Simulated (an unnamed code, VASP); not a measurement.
## One calculation of SrCl2, two programs

```
CELL_PARAMETERS angstrom
4.43157 0.00000 0.00000
-2.21578 3.83785 0.00000
0.00000 0.00000 30.64340
ATOMIC_POSITIONS crystal
Sr 0.00000 0.00000 0.29370
Cl 0.33333 0.66667 0.33915
Cl 0.66667 0.33333 0.24826
```

Alike in both runs: task single point; functional PBE; k mesh 6 × 6 × 1; occupations fermi-dirac, width 0.02 eV; no spin polarisation.

|  | VASP | unnamed code |
| --- | --- | --- |
| version | VASP 6.6.1 | unnamed code |
| potentials or method | VASP PAW PBE potentials, release 64 (Sr_sv, Cl) | plane waves, PAW |
| plane-wave cutoff (eV) | 520 | 420 |
| valence electrons in the cell | 24 | 24 |

```csv
,VASP,unnamed code,unnamed code less VASP
gap on the k mesh at the Fermi level (eV),5.81,5.82,+0.003
rms of the force components (eV/Å),0.035,0.025,-0.0102
```

Atom by atom the forces differ by 0.010 eV/Å (rms over components). With one functional, cell and mesh, what is left measures potentials, basis and numerics. The unnamed code's warnings: xc potential rough in thin density.

Cost of the runs:

|  | VASP | unnamed code |
| --- | --- | --- |
| wall time | not given | 5.3 s |
| run on | 1 core | 2 threads |
| processor | Intel Xeon 6975P-C (Granite Rapids) | AMD EPYC 7R13 (Zen 3) |
| launch command | `mpirun -np 1 vasp_std > vasp.out` | `dft run input.yaml --threads 2 --pin off --max-ram 29491MiB --backend cpu --events-out ev --progress --plain --runs-dir out` |

Each run was timed once on a host shared with other jobs, which can slow it. A run may also have computed things that aren't shown. The unnamed code was a development build. These times show the scale of the cost.
